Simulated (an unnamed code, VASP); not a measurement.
## C: VASP beside the unnamed code

File INCAR:

```
SYSTEM = C
PREC = Accurate ; ENCUT = 600
EDIFF = 1E-6 ; ISMEAR = 0
SIGMA = 0.1 ; LREAL = .FALSE.
LASPH = .TRUE. ; NELM = 100
ALGO = Fast ; ISIF = 3
LWAVE = .FALSE. ; LCHARG = .FALSE.
GGA = PE ; IBRION = 2
NSW = 90 ; EDIFFG = -0.04
```

File KPOINTS:

```
Automatic mesh
0
G
  9 9 9
  0 0 0
```

The input POSCAR:

```
C
1.0
    1.4511496564      0.8378216447      3.4748703916
   -1.4511496564      0.8378216447      3.4748703916
    0.0000000000     -1.6756432894      3.4748703916
C
2
Direct
    0.0577000000      0.0577000000      0.0577000000
    0.9423000000      0.9423000000      0.9423000000
```

Input for the unnamed code:

```yaml
crystal:
  lattice:
    - [1.4511496564, 0.8378216447, 3.4748703916]
    - [-1.4511496564, 0.8378216447, 3.4748703916]
    - [0.0, -1.6756432894, 3.4748703916]
  atoms:
    - { symbol: C, position: [0.0577, 0.0577, 0.0577] }
    - { symbol: C, position: [0.9423, 0.9423, 0.9423] }
basis:
  ecutwfc: 420
kpoints:
  mp_grid: { grid: [9, 9, 9] }
hamiltonian:
  xc: pbe
scf:
  occupations: { method: gaussian, width: 0.1 }
  lower_state_search: "off"
output:
  forces: true
  stress: true
  eigenvalues: true
relax:
  adjacent_minimum: "off"
  f_tol: 0.04
  max_steps: 70
  cell: { stress_tol: 0.4 }
```

Alike in both runs: task relaxation of cell and atoms; functional PBE; k mesh 9 × 9 × 9; occupations gaussian, width 0.1 eV; no spin polarisation.

```csv
,VASP,unnamed code
version,VASP 6.6.1,unnamed code
potentials or method,"VASP PAW PBE potentials, release 64 (C), cutoff 600 eV","scalar-relativistic, plane waves, PAW"
valence electrons in the cell,8,8
```

VASP gave:

- gap on the k mesh at the Fermi level, each at its own relaxed structure (eV): 0.34
- relaxed volume (Å³/atom): 9.83
- relaxed cell length with the largest relative difference (Å): 3.993

What did the unnamed code give for the same quantities?

gap on the k mesh at the Fermi level, each at its own relaxed structure (eV): 4.15; relaxed volume (Å³/atom): 5.70; relaxed cell length with the largest relative difference (Å): 2.526.

Noted on VASP's run: the volume moved by over 15 %.
